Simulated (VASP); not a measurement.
PtF2: relaxation of cell and atoms with PBE

The system is PtF2.

```
Pt F
1.0
     1.79762   -2.41128    0.00000
     1.79762    2.41128    0.00000
     0.00000    0.00000    4.68935
Pt F
1 2
Direct
  0.50000 0.50000 0.27975
  0.74183 0.74183 0.60075
  0.25817 0.25817 0.60075
```

The cell was built from a structure type or drawn by symmetry, and may not be a known phase.

| Property | Result |
| --- | --- |
| Program | VASP 6.6.1 |
| Task | relaxation of cell and atoms |
| Functional | PBE |
| Potentials or basis | VASP PAW PBE potentials, release 64 (Pt, F) |
| Cutoff | 600 eV |
| k mesh | 6 × 6 × 4 |
| Occupations | gaussian, width 0.1 eV |
| Spin | no spin polarisation |
| Dipole correction | no |
| Further INCAR settings | ALGO = Normal; EDIFF = 1e-06; IBRION = 2; EDIFFG = -0.04; NSW = 90; ISIF = 3 |

```yaml
Relaxed_volume: 14.41 Å³/atom
Relaxed_cell: a = 3.696 Å, b = 3.696 Å, c = 3.207 Å, α = 90.00°, β = 90.00°, γ = 99.37°
Space_group_after_relaxing_to_0.1_Å: Cmmm (No. 65)
Energy_gained_by_relaxing: 1992.4 meV/atom
Ionic_steps: 32
Pressure_after_relaxing: -0.1 GPa
Largest_force_after_relaxing: 0.008 eV/Å
Band_gap_on_the_k_mesh: 0.46 eV (least direct gap 0.72 eV)
```

Forces on the atoms (eV/Å):
```
Pt   0.000  0.000 -0.008
F   -0.003  0.000  0.004
F    0.003  0.000  0.004
```

Step by step:
```csv
step,energy change (eV),largest force (eV/Å),pressure (GPa),volume (Å³)
1,0.0000,11.9549,58.74,40.65
2,0.8477,1.6580,-15.81,75.61
3,0.2489,0.9427,-13.77,69.30
4,-0.1894,0.4272,-12.44,64.80
5,-1.6740,2.0160,-8.19,51.97
6,-2.2709,2.3044,0.73,46.13
7,-2.2677,1.9214,7.93,44.16
8,-2.2919,2.1893,3.29,45.31
9,-2.8378,1.6274,-4.71,48.01
10,-3.0045,2.1935,-7.20,49.64
11,-3.4936,1.2935,-4.91,49.32
12,-3.1633,10.7805,19.52,47.29
13,-3.8013,1.5363,-0.59,48.81
14,-3.8352,2.7346,2.87,48.49
15,-4.0845,3.0752,-1.75,48.88
16,-4.1963,3.4857,-6.81,49.06
17,-4.7045,2.7571,-12.01,47.67
18,-5.4288,1.2480,-4.33,42.90
19,-5.4150,1.9811,-12.57,44.94
20,-5.5213,0.9480,-10.25,44.03
21,-5.7567,1.4435,11.84,40.60
22,-5.7908,0.8341,5.45,41.46
23,-5.9378,0.4164,1.33,42.02
24,-5.9580,0.4364,-0.62,42.31
25,-5.9581,0.4357,-0.49,42.29
26,-5.9685,0.0562,0.90,42.21
27,-5.9689,0.0905,1.30,42.18
28,-5.9729,0.1213,0.46,42.56
29,-5.9748,0.1954,-0.69,43.09
30,-5.9771,0.0803,-0.11,43.20
31,-5.9771,0.0553,0.02,43.23
32,-5.9772,0.0076,-0.07,43.23
```

Final structure:
```
Pt F
1.0
     2.39160   -2.81854    0.00000
     2.39160    2.81854    0.00000
     0.00000    0.00000    3.20651
Pt F
1 2
Direct
  0.50000 0.50000 0.16048
  0.75521 0.75521 0.66038
  0.24479 0.24479 0.66038
```

Levels at points of the mesh, in eV from the valence-band top:
```
           k point  band 8  band 9  band 10  band 11  band 12  band 13  band 14  band 15  band 16
(0.00, 0.00, 0.00)   -3.69   -1.73    -1.39    -1.11    -0.62     2.20     2.55     8.65    13.35
(0.50, 0.00, 0.00)   -4.86   -1.43    -1.24    -0.72    -0.15     2.06     4.62     5.20    12.35
(0.50, 0.50, 0.00)   -3.61   -1.68    -1.37    -0.24    -0.09     2.23     5.75     6.30     7.83
(0.00, 0.00, 0.50)   -4.88   -2.15    -1.94    -0.82    -0.65     0.87     5.99     7.86    12.60
(0.50, 0.00, 0.50)   -4.66   -2.01    -1.49    -0.32    -0.23     0.48     6.52     6.78    10.43
(0.50, 0.50, 0.50)   -3.78   -1.77    -0.85    -0.22     0.00     0.79     5.57     7.68    10.31
```

Wall time 7.2 min on 1 thread of AMD EPYC 7R13 Processor (Zen 3), with other jobs on the host, peak memory 0.17 GiB.

Caveat: a cell axis changed by over 15 % at a fixed basis, so the end point is rough; spin-orbit coupling is left out, which moves the levels of the heavy elements. A k mesh can miss the band edges.
